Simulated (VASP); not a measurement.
## MgSe: single point with PBE

The system is MgSe.

```xyz
4
Lattice="4.1644 0.0000 0.0000 -2.0822 3.6065 0.0000 0.0000 0.0000 6.7246" Properties=species:S:1:pos:R:3 pbc="T T T"
Mg    2.0822    1.2022    3.3509
Mg    0.0000    2.4043    6.7132
Se    2.0822    1.2022    5.8954
Se    0.0000    2.4043    2.5331
```

This cell differs from its parent crystal: volume scaled by 0.96.

| Property | Result |
| --- | --- |
| Program | VASP 6.6.1 |
| Task | single point |
| Functional | PBE |
| Potentials or basis | VASP PAW PBE potentials, release 64 (Mg, Se) |
| Cutoff | 600 eV |
| k mesh | 7 × 7 × 4 |
| Occupations | fermi-dirac, width 0.01 eV |
| Spin | no spin polarisation |
| Dipole correction | no |
| Further INCAR settings | ALGO = Normal; EDIFF = 1e-06; NBANDS = 16 |

| Quantity | Value |
| --- | --- |
| Pressure | 3.3 GPa |
| Largest force | 0.015 eV/Å |
| Band gap on the k mesh | 2.84 eV, direct |

Forces on the atoms (eV/Å):
```
Mg   0.000  0.000 -0.015
Mg   0.000  0.000 -0.015
Se   0.000  0.000  0.015
Se   0.000  0.000  0.015
```

Levels at points of the mesh, in eV from the valence-band top:
| k point | band 4 | band 5 | band 6 | band 7 | band 8 | band 9 | band 10 | band 11 | band 12 | band 13 |
| --- | --- | --- | --- | --- | --- | --- | --- | --- | --- | --- |
| (0.00, 0.00, 0.00) | -0.52 | -0.52 | -0.06 | -0.06 | 0.00 | 2.84 | 4.04 | 6.88 | 6.88 | 7.46 |
| (0.00, 0.00, 0.50) | -2.09 | -0.30 | -0.30 | -0.30 | -0.30 | 4.35 | 4.35 | 7.06 | 7.06 | 7.06 |

Wall time 44 s on 1 thread of AMD EPYC 7R43 64-Core Processor (Zen 3) (shared host), peak memory 0.22 GiB.
